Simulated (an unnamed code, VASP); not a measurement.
## One calculation of NaVS2, two programs

```
CELL_PARAMETERS angstrom
1.83459 1.05920 6.58777
-1.83459 1.05920 6.58777
0.00000 -2.11840 6.58777
ATOMIC_POSITIONS crystal
Na 0.50000 0.50000 0.50000
V 0.00000 0.00000 0.00000
S 0.26438 0.26438 0.26438
S 0.73562 0.73562 0.73562
```

Change from the starting cell: volume scaled by 1.06, LAPW.

Alike in both runs: task single point; functional LDA; k mesh 11 × 11 × 11; occupations fermi-dirac, width 0.03 eV; collinear spin.

|  | VASP | unnamed code |
| --- | --- | --- |
| version | VASP 6.6.1 | unnamed code |
| potentials or method | VASP PAW LDA potentials, release 64 (Na_pv, V_sv, S), cutoff 520 eV | all-electron LAPW, scalar-relativistic |

The unnamed code gave:

```
pressure (GPa)                                                : -9.5
traceless stress, the component that is largest in VASP (GPa) : 0.94
rms of the force components (eV/Å)                            : 0.342
net moment per atom (μB)                                      : 0.50
size of the moment on the site where the two differ most (μB) : 1.95
```

Estimate VASP's values.

pressure (GPa): -9.5; traceless stress, the component that is largest in VASP (GPa): 0.98; rms of the force components (eV/Å): 0.340; net moment per atom (μB): 0.50; size of the moment on the site where the two differ most (μB): 1.86.

LDA's correlation is that of Perdew and Zunger in VASP and of Perdew and Wang (1992) in the unnamed code. Site moments also hang on the region over which each program counts them. Atom by atom the forces differ by 0.002 eV/Å (rms over components). The unnamed code ran all-electron here, and VASP with PAW potentials.

Cost of the runs:

|  | VASP | unnamed code |
| --- | --- | --- |
| wall time | not given | 72 s |
| run on | 1 core | 2 threads |
| processor | virtual AMD Turin | Arm Neoverse V2 |
| launch command | `mpirun -np 1 vasp_std > vasp.out` | `dft run input.yaml --threads 2 --pin off --max-ram 6144MiB --backend cpu --events-out ev --progress --plain --runs-dir out` |

Each run was timed once on a shared host, so it is rough. A run may also have computed things that aren't shown. The unnamed code was a development build.
